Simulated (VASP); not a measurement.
Here is a VASP 6.6.1 calculation.

Contents of INCAR:

```
SYSTEM = TiZn14Se16
PREC     = Accurate       ! precision mode
ENCUT    = 450            ! plane-wave cutoff, eV
EDIFF    = 1E-7           ! SCF threshold, eV
ISMEAR   = -1             ! smearing method
SIGMA    = 0.01           ! smearing width, eV
LREAL    = Auto         
LASPH    = .TRUE.         ! aspherical terms in the spheres
NELM     = 120            ! most SCF steps
ALGO     = Normal         ! electronic algorithm
ISIF     = 2              ! what is computed and relaxed
LWAVE    = .FALSE.        ! write WAVECAR
LCHARG   = .FALSE.        ! write CHGCAR
GGA      = PE             ! functional
IBRION   = 2              ! ionic algorithm
NSW      = 90             ! ionic steps
EDIFFG   = -0.02          ! ionic threshold
GGA_COMPAT= .FALSE.      
NELMIN   = 4
```

Contents of KPOINTS:

```
Automatic mesh
0
Gamma
  1 1 1
  0.25 0.25 0.25
```

POSCAR

```
TiZn14Se16
1.0
   -5.6648850000      5.6648850000     -5.6648850000
    5.6648850000      5.6648850000      5.6648850000
    5.6648850000     -5.6648850000     -5.6648850000
Ti Zn Se
1 14 16
Direct
    0.2500000000      0.5000000000      0.2500000000
    0.0005850900      0.2503304500      0.7488632300
    0.0173474500      0.5054672700      0.5083004200
    0.0147940000      0.7492450100      0.2534747200
    0.2485343100      0.0032496300      0.7436713600
    0.2622180700      0.2785938400      0.5150454600
    0.2523169400      0.7493553700      0.0159979700
    0.4887831000     -0.0051869500      0.4900657900
    0.5140060000      0.2785940800      0.2634624700
    0.5068958900      0.5053306600      0.0181848200
    0.4797132700      0.7420925800      0.7419988600
    0.7424805700      0.0033356400      0.2496298000
    0.7477068900      0.2505155200      0.0018130500
    0.7522112900      0.4981703000      0.7533212900
    0.7407581500      0.7421271900      0.4806786100
    0.0000000000      0.0000000000      0.2500000000
    0.0000000000      0.2500000000      0.0000000000
    0.0037863600      0.5041001500      0.7549140500
   -0.0001769500      0.7510169600      0.5007736700
    0.2500000000      0.0000000000      0.0000000000
    0.2548919500      0.2576662800      0.7555066000
    0.2500000000      0.5000000000      0.5000000000
    0.2533684700      0.7347555400      0.2545454700
    0.4997169000      0.0025658200      0.7502226500
    0.5009469600      0.2544317400      0.5021505600
    0.5000000000      0.5000000000      0.2500000000
    0.4995394200      0.7510500500      0.0009157600
    0.7489787700      0.0026303700      0.5008019400
    0.7545754400      0.2579108900      0.2562289000
    0.7536969800      0.5041162500      0.0048629100
    0.7518447100      0.7561158500      0.7529147100
```

Potentials or basis: VASP PAW PBE potentials, release 64 (Ti_sv, Zn, Se).

Command:

```sh
$ cat potpaw_PBE.64/Ti_sv/POTCAR potpaw_PBE.64/Zn/POTCAR potpaw_PBE.64/Se/POTCAR > POTCAR
$ mpirun -np 1 vasp_std > vasp.out
```

Question: Predict the energy gained by relaxing.

Answer: 87.1 meV/atom.

Question: What does it give for the band gap on the k mesh?

Answer: 1.17 eV.

Final structure:
```xyz
31
Lattice="-5.6649 5.6649 -5.6649 5.6649 5.6649 5.6649 5.6649 -5.6649 -5.6649" Properties=species:S:1:pos:R:3 pbc="T T T"
Ti    2.8466    2.8363    0.0099
Zn    5.6838   -2.7970   -2.8354
Zn    0.0547    5.6356   -5.6099
Zn    0.1468    8.5019   -2.7303
Zn    2.9056   -2.8992   -5.7813
Zn    2.7152   -0.1381   -2.8350
Zn    8.5129    0.1366   -2.7304
Zn    0.0471    0.0361   -5.7175
Zn   -0.1278    2.7054   -2.8353
Zn    5.6461    0.0438   -5.6097
Zn    5.6313    2.9363   -2.9412
Zn   -2.8885    2.8947   -5.7813
Zn   -2.7871    5.6734   -2.8357
Zn    2.9060    2.8948   -5.5853
Zn    2.9467    5.6207   -2.9403
Se    1.2951   -1.2886   -1.2942
Se    1.4688    1.4587    1.3438
Se    7.1084   -1.4074   -1.4119
Se    7.1185    1.4320    1.4123
Se   -1.2774    1.2848   -1.2944
Se    4.2388   -1.4294   -4.2676
Se    4.2337    1.4290   -1.4113
Se    4.2515    4.2408    1.4147
Se    1.4353   -1.4174   -7.1102
Se    1.4315    1.4212   -4.2571
Se    1.4393    4.2234   -1.4113
Se    1.4425    7.1078    1.4123
Se   -1.4064    1.4245   -7.1101
Se   -1.4191    4.2286   -4.2680
Se   -1.3968    7.0972   -1.4119
Se    4.3784    4.3683   -4.3861
```

Caveat: the k points lie up to 0.78 Å⁻¹ apart.

The PBE relaxation behind this (31 atoms in its input) needed 2.1 h of wall time on one MPI rank of AMD EPYC 7R13. The host was shared with other jobs.
